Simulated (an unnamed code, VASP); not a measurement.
## Two plane-wave programs on Mg4Se

```
Mg Se
1.0
     4.71861    0.00000    0.00000
     0.00000    4.71861    0.00000
     0.00000    0.00000    4.71861
Mg Se
4 1
Direct
  0.25000 0.25000 0.25000
  0.75000 0.75000 0.25000
  0.25000 0.75000 0.75000
  0.75000 0.25000 0.75000
  0.00000 0.00000 0.00000
```

Change from the starting cell: species swapped into the SnI4 type (P-43m, No. 215).

Alike in both runs: task relaxation of cell and atoms; functional PBE; k mesh 4 × 4 × 4; occupations gaussian, width 0.1 eV; no spin polarisation.

|  | VASP | unnamed code |
| --- | --- | --- |
| version | VASP 6.6.1 | unnamed code |
| potentials or method | VASP PAW PBE potentials, release 64 (Mg, Se), cutoff 600 eV | scalar-relativistic, plane waves, PAW |
| valence electrons in the cell | 14 | 56 |

```csv
,VASP,unnamed code,unnamed code less VASP
"gap on the k mesh at the Fermi level, each at its own relaxed structure (eV)",none,none,-
relaxed volume (Å³/atom),26.66,26.73,+0.070
relaxed length of the cell vector where the two differ most in proportion (Å),5.108,5.113,+0.0045
```

A gap of «none» marks a metal or a gap that the smearing closes. VASP's potentials hold 14 valence electrons a cell and the unnamed code's 56, so a difference there can come from the potentials and not from the codes.

Noted on VASP's run: the volume moved by over 15 %.

Run times:

- unnamed code: 25 s of wall time on 1 thread of an Arm Neoverse V2, started by `dft run input.yaml --threads 1 --pin off --max-ram 2560MiB --backend cpu --events-out ev --progress --plain --runs-dir out`.

Each run was timed once on a shared host, so it is rough. The unnamed code's time covers its whole relaxation, of 7 steps. The unnamed code was a development build. These times show the scale of the cost.
